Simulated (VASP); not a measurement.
# Ga4As3P (I-42m) in VASP: further runs

The runs below take Ga4As3P through single point, with PBE.

All numbers are computed with VASP 6.6.1; they aren't measurements. Logs are shortened: lines on timing, memory, paths and dates and some standing lists are left out, and cuts for length are marked.

### Step 1. The cell of the first run

The structure is tetragonal, space group I-42m (No. 121). The conventional cell has a = 5.568 Å, b = 5.568 Å, c = 11.133 Å, α = 90.00°, β = 90.00°, γ = 90.00°. P (site symmetry -42m) has 4 Ga at 2.35 Å within 3.1 Å. Within 3.1 Å of Ga (site symmetry m) lie 1 P at 2.35 Å and 3 As at 2.43 to 2.44 Å. As (site symmetry -4) has 4 Ga at 2.43 Å within 3.2 Å. Within 3.2 Å of As (site symmetry -42m) lie 4 Ga at 2.44 Å.

### Step 2. Single point, PBE (21.57 Å³/atom)

INCAR

```
ALGO     = Normal         # electronic algorithm
EDIFF    = 1E-7           # SCF threshold, eV
ENCUT    = 520            # plane-wave cutoff, eV
GGA      = PE             # functional
ISIF     = 2              # what is computed and relaxed
ISMEAR   = 0              # smearing method
LASPH    = True           # aspherical terms in the spheres
LCHARG   = True           # write CHGCAR
LELF     = True           # ELF
LREAL    = False          # projectors in reciprocal space
LVHAR    = True         
LWAVE    = False          # write WAVECAR
NBANDS   = 46             # bands
NELM     = 80             # most SCF steps
PREC     = Accurate       # precision mode
SIGMA    = 0.01           # smearing width, eV
```

KPOINTS

```
k-points
0
Gamma
  6 6 6
```

POSCAR

```
Ga4As3P
1.0
   -2.7838317550      2.7838317550      5.5664492890
    2.7838317550     -2.7838317550      5.5664492890
    2.7838317550      2.7838317550     -5.5664492890
P Ga As
1 4 3
Direct
    0.0000000000      0.0000000000      0.0000000000
    0.6338754881      0.6338754881      0.5131786185
    0.8793031304      0.3661245119      0.0000000000
    0.1206968696      0.1206968696      0.4868213815
    0.3661245119      0.8793031304      0.0000000000
    0.2500000000      0.7500000000      0.5000000000
    0.5000000000      0.5000000000      0.0000000000
    0.7500000000      0.2500000000      0.5000000000
```

Potentials or basis: VASP PAW PBE potentials, release 64 (P, Ga_d, As).

On the command line:

```bash
$ cat potpaw_PBE.64/P/POTCAR potpaw_PBE.64/Ga_d/POTCAR potpaw_PBE.64/As/POTCAR > POTCAR
$ mpirun -np 1 vasp_std > vasp.out
```

OUTCAR:

```text
EDIFF = 1E-7
   ENCUT = 520
   GGA = PE
   ISIF = 2
   ISMEAR = 0
   LASPH = True
   LREAL = False
   NELM = 80
   PREC = Accurate

 ion  position               nearest neighbor table
   1  0.000  0.000  0.000-   2 2.35   3 2.35   4 2.35   5 2.35
   2  0.634  0.634  0.513-   1 2.35   6 2.43   8 2.43   7 2.44
   3  0.879  0.366  0.000-   1 2.35   6 2.43   8 2.43   7 2.44
   4  0.121  0.121  0.487-   1 2.35   6 2.43   8 2.43   7 2.44
   5  0.366  0.879  0.000-   1 2.35   8 2.43   6 2.43   7 2.44
   6  0.250  0.750  0.500-   2 2.43   4 2.43   5 2.43   3 2.43
   7  0.500  0.500  0.000-   2 2.44   3 2.44   5 2.44   4 2.44
   8  0.750  0.250  0.500-   2 2.43   3 2.43   4 2.43   5 2.43

  LATTYP: Found a body centered tetragonal cell.
 ALAT       =     5.5676635100
 C/A-ratio  =     1.9995638310

  Lattice vectors:

 A1 = (  -2.7838317550,   2.7838317550,   5.5664492890)
 A2 = (   2.7838317550,  -2.7838317550,   5.5664492890)
 A3 = (   2.7838317550,   2.7838317550,  -5.5664492890)

Analysis of symmetry for initial positions (statically):
=====================================================================
 Subroutine PRICEL returns:
 Original cell was already a primitive cell.

 Routine SETGRP: Setting up the symmetry group for a
 body centered tetragonal supercell.

 Subroutine GETGRP returns: Found  8 space group operations
 (whereof  8 operations were pure point group operations)
 out of a pool of 16 trial point group operations.

The static configuration has the point symmetry D_2d.

Analysis of symmetry for dynamics (positions and initial velocities):
=====================================================================
 Subroutine PRICEL returns:
 Original cell was already a primitive cell.

 Routine SETGRP: Setting up the symmetry group for a
 body centered tetragonal supercell.

 Subroutine GETGRP returns: Found  8 space group operations
 (whereof  8 operations were pure point group operations)
 out of a pool of 16 trial point group operations.

The dynamic configuration has the point symmetry D_2d.

 Subroutine INISYM returns: Found  8 space group operations
 (whereof  8 operations are pure point group operations),
 and found     1 'primitive' translations

[... 108 lines left out ...]
   EDIFFG = 0.1E-05   stopping-criterion for IOM
   NSW    =      0    number of steps for IOM
   IBRION =     -1    ionic relax: 0-MD 1-quasi-New 2-CG
   NFREE  =      0    steps in history (QN), initial steepest desc. (CG)
   ISIF   =      2    stress and relaxation
   ISYM   =      2    0-nonsym 1-usesym 2-fastsym
   POTIM  = 0.5000    time-step for ionic-motion
   TEBEG  =    0.0;   TEEND  =   0.0 temperature during run
   PSTRESS=    0.0 pullay stress
   NELECT =      72.0000    total number of electrons
   NUPDOWN=      -1.0000    fix difference up-down
   EMIN   =  10.00;   EMAX   =-10.00  energy-range for DOS
   EFERMI =   0.00;   METHOD = LEGACY
   ISMEAR =     0;   SIGMA  =   0.01  broadening in eV -4-tet -1-fermi 0-gaus
   EFERMI_NEDOS =   21; number of points for ismear=-14 and -15
   IALGO  =     38    algorithm
   IMIX   =      4    mixing-type and parameters
     AMIX     =   0.40;   BMIX     =  1.00
     AMIX_MAG =   1.60;   BMIX_MAG =  1.00
  volume/ion in A,a.u.               =      21.57       145.56
  Fermi-wavevector in a.u.,A,eV,Ry     =   1.223332  2.311762 20.361672  1.496541
  Thomas-Fermi vector in A             =   2.358446
   LORBIT       =      0    0 simple, 1 ext, 2 COOP (PROOUT), +10 PAW based schemes
   GGA     = PE    functional components
   LHFCALC =     F    Hartree Fock is set to
   AEXX    =    0.0000 exact exchange contribution
   IVDW    =     0    specifies the selected vdW correction
   LEPSILON=     F    determine dielectric tensor
   LRPA    =     F    only Hartree local field effects (RPA)
 non-spin polarized calculation
 Gauss-broadening in eV      SIGMA  =   0.01
  energy-cutoff  :      520.00
  volume of cell :      172.55
 maximum number of plane-waves:      4673
 NGX is ok and might be reduce to    54
   NGX = 25   NGY = 25   NGZ = 25

 number of electron      72.0000001 magnetization

 Free energy of the ion-electron system (eV)
  ---------------------------------------------------
  ext. energy  EPLUGINS =         0.00000000
  ---------------------------------------------------
  free energy    TOTEN  =       -33.75992114 eV

  energy without entropy =      -33.75992114  energy(sigma->0) =      -33.75992114

 E-fermi :   4.3741     XC(G=0):  -9.7372

 val. band max:        4.2889236726   @ k =   0.0000   0.0000   0.0000
 cond. band min:       5.2635278030   @ k =   0.0000   0.0000   0.0000
 fundamental gap:      0.9746041304
 Fermi energy:         4.3741321382

 k-point     1 :       0.0000    0.0000    0.0000
  band No.  band energies     occupation
      1     -10.6162      2.00000
      2     -10.6029      2.00000
      3     -10.5996      2.00000
      4     -10.4961      2.00000
      5     -10.4960      2.00000
      6     -10.4960      2.00000
[... 1165 lines left out ...]
     45       8.7701      0.00000
     46       9.4691      0.00000

 [... further k-points ...]

------------------------ aborting loop because EDIFF is reached ----------------------------------------

  FORCE on cell =-STRESS in cart. coord.  units (eV):
  Direction    XX          YY          ZZ          XY          YZ          ZX
  --------------------------------------------------------------------------------------
  -------------------------------------------------------------------------------------
  Total        5.1432241      5.1432241      5.1419700      0.0000000      0.0000000      0.0000000
  in kB       47.7553259     47.7553259     47.7436810      0.0000000      0.0000000      0.0000000
  external PRESSURE =      47.7514442 kB  Pullay stress =       0.0000000 kB

 VOLUME and BASIS-vectors are now :
 -----------------------------------------------------------------------------
  energy-cutoff  :      520.00
  volume of cell :      172.55
      direct lattice vectors                 reciprocal lattice vectors
    -2.783831755  2.783831755  5.566449289     0.000000000  0.179608555  0.089823867
     2.783831755 -2.783831755  5.566449289     0.179608555  0.000000000  0.089823867
     2.783831755  2.783831755 -5.566449289     0.179608555  0.179608555  0.000000000

 POSITION                                       TOTAL-FORCE (eV/Angst)
 -----------------------------------------------------------------------------------
      0.00000      0.00000      0.00000         0.000000     -0.000000      0.000000
      1.42860      1.42860      4.20029         0.012409      0.012409      0.019999
     -1.42860      1.42860      6.93261        -0.012409      0.012409     -0.019999
      1.35523      1.35523     -1.36616        -0.012409     -0.012409      0.019999
      1.42860     -1.42860      6.93261         0.012409     -0.012409     -0.019999
      2.78383     -0.00000      2.78322         0.000000     -0.000000      0.000000
      0.00000      0.00000      5.56645         0.000000     -0.000000      0.000000
     -0.00000      2.78383      2.78322         0.000000     -0.000000      0.000000
 -----------------------------------------------------------------------------------
    total drift:                                0.000012      0.000012      0.000006

  FREE ENERGIE OF THE ION-ELECTRON SYSTEM (eV)
  ---------------------------------------------------
  free  energy   TOTEN  =       -33.7599211393 eV

  energy  without entropy=      -33.7599211393  energy(sigma->0) =      -33.75992114
```

OSZICAR:

```text
N       E                     dE             d eps       ncg     rms          rms(c)
DAV:   1     0.640426421680E+03    0.64043E+03   -0.32621E+04  3028   0.226E+03
DAV:   2     0.726284443742E+02   -0.56780E+03   -0.54657E+03  2896   0.611E+02
DAV:   3    -0.282016851704E+02   -0.10083E+03   -0.97521E+02  3206   0.173E+02
DAV:   4    -0.343417895084E+02   -0.61401E+01   -0.60977E+01  3426   0.429E+01
DAV:   5    -0.345184315114E+02   -0.17664E+00   -0.17641E+00  3258   0.743E+00    0.681E+00
DAV:   6    -0.338355822212E+02    0.68285E+00   -0.12339E+00  3986   0.122E+01    0.392E+00
DAV:   7    -0.337556075019E+02    0.79975E-01   -0.68593E-01  3150   0.336E+00    0.147E+00
DAV:   8    -0.337594713387E+02   -0.38638E-02   -0.12989E-01  3482   0.362E+00    0.329E-01
DAV:   9    -0.337592294340E+02    0.24190E-03   -0.19641E-02  3596   0.180E+00    0.898E-02
DAV:  10    -0.337596499765E+02   -0.42054E-03   -0.34626E-03  3150   0.446E-01    0.437E-02
DAV:  11    -0.337598670514E+02   -0.21707E-03   -0.64165E-04  3364   0.182E-01    0.282E-02
DAV:  12    -0.337599097489E+02   -0.42698E-04   -0.98782E-05  3686   0.594E-02    0.118E-02
DAV:  13    -0.337599204792E+02   -0.10730E-04   -0.23684E-05  3220   0.213E-02    0.524E-03
DAV:  14    -0.337599207156E+02   -0.23636E-06   -0.59377E-07  3284   0.577E-03    0.420E-03
DAV:  15    -0.337599208907E+02   -0.17513E-06   -0.28068E-07  2616   0.247E-03    0.132E-03
DAV:  16    -0.337599211070E+02   -0.21632E-06   -0.48893E-08  1776   0.256E-03    0.394E-04
DAV:  17    -0.337599211393E+02   -0.32262E-07   -0.18276E-08  1788   0.907E-04
   1 F= -.33759921E+02 E0= -.33759921E+02  d E =-.155685E-35
```

stdout:

```text
POSCAR found type information on POSCAR P GaAs
 POSCAR found :  3 types and       8 ions
 scaLAPACK will be used
 LDA part: xc-table for (Slater+PW92), standard interpolation
 POSCAR, INCAR and KPOINTS ok, starting setup
 FFT: planning ... GRIDC
 FFT: planning ... GRID_SOFT
 FFT: planning ... GRID
 WAVECAR not read
 entering main loop
```

Run time: 4.9 min. Hardware: 1 thread of Intel Xeon Platinum 8488C (Sapphire Rapids), shared host; peak memory 0.52 GiB.

Results:

```yaml
Free_energy: -33.7599 eV
Pressure: 4.8 GPa
Largest_force: 0.027 eV/Å
Band_gap_on_the_k_mesh: 0.97 eV
```

Forces on the atoms (eV/Å):
```
P    0.000  0.000  0.000
Ga   0.012  0.012  0.020
Ga  -0.012  0.012 -0.020
Ga  -0.012 -0.012  0.020
Ga   0.012 -0.012 -0.020
As   0.000  0.000  0.000
As   0.000  0.000  0.000
As   0.000  0.000  0.000
```

Caveat: the cell stands under pressure. A k mesh can miss the band edges.

### Step 3. Single point, PBE

This run uses another cell than the first one, of 22.09 Å³/atom.

INCAR

```
SYSTEM = Ga4As3P
ALGO = Normal
EDIFF = 1E-6
ENCUT = 520
GGA = PE
ISIF = 2
ISMEAR = 0
LASPH = .TRUE.
LCHARG = .FALSE.
LREAL = .FALSE.
LWAVE = .FALSE.
NBANDS = 46
NELM = 60
PREC = Accurate
SIGMA = 0.01
```

KPOINTS

```
k-points
0
G
  6 6 6
  0 0 0
```

POSCAR

```
Ga4As3P
1.0
   -2.8058871115      2.8058871115      5.6106343043
    2.8058871115     -2.8058871115      5.6106343043
    2.8058871115      2.8058871115     -5.6106343043
P Ga As
1 4 3
Direct
    0.0000000000      0.0000000000      0.0000000000
    0.6333247870      0.6333247870      0.5123560537
    0.8790312668      0.3666752130      0.0000000000
    0.1209687332      0.1209687332      0.4876439463
    0.3666752130      0.8790312668      0.0000000000
    0.2500000000      0.7500000000      0.5000000000
    0.5000000000      0.5000000000      0.0000000000
    0.7500000000      0.2500000000      0.5000000000
```

Potentials or basis: VASP PAW PBE potentials, release 64 (P, Ga_d, As).

On the command line:

```bash
$ cat potpaw_PBE.64/P/POTCAR potpaw_PBE.64/Ga_d/POTCAR potpaw_PBE.64/As/POTCAR > POTCAR
$ mpirun -np 1 vasp_std > vasp.out
```

Wall time 4.2 min (1 thread of Intel Xeon Platinum 8488C (Sapphire Rapids), shared host); peak memory 0.53 GiB.

Results (log left out):

| Item | Value |
| --- | --- |
| Free energy | -33.8573 eV |
| Pressure | 2.9 GPa |
| Largest force | 0.063 eV/Å |
| Band gap on the k mesh | 0.79 eV |

Forces in eV/Å, atoms in the order of the input:
```
P    0.000  0.000  0.000
Ga   0.035  0.035  0.038
Ga  -0.035  0.035 -0.038
Ga  -0.035 -0.035  0.038
Ga   0.035 -0.035 -0.038
As   0.000  0.000  0.000
As   0.000  0.000  0.000
As   0.000  0.000  0.000
```

Levels at points of the mesh, in eV from the valence-band top:
| k point | band 34 | band 35 | band 36 | band 37 | band 38 | band 39 |
| --- | --- | --- | --- | --- | --- | --- |
| (0.00, 0.00, 0.00) | 0.00 | 0.00 | 0.00 | 0.79 | 1.51 | 1.68 |
| (0.50, 0.00, 0.00) | -2.22 | -1.40 | -1.17 | 3.04 | 3.13 | 3.30 |
| (0.50, 0.50, 0.00) | -1.08 | -1.04 | -0.98 | 1.13 | 1.15 | 2.71 |
| (0.50, 0.50, 0.50) | -1.78 | -1.56 | -1.56 | 1.40 | 1.59 | 1.70 |

Caveat: semilocal functionals underestimate gaps, and a narrow one can read as zero. A k mesh can miss the band edges.

[end of part 1 of 2]
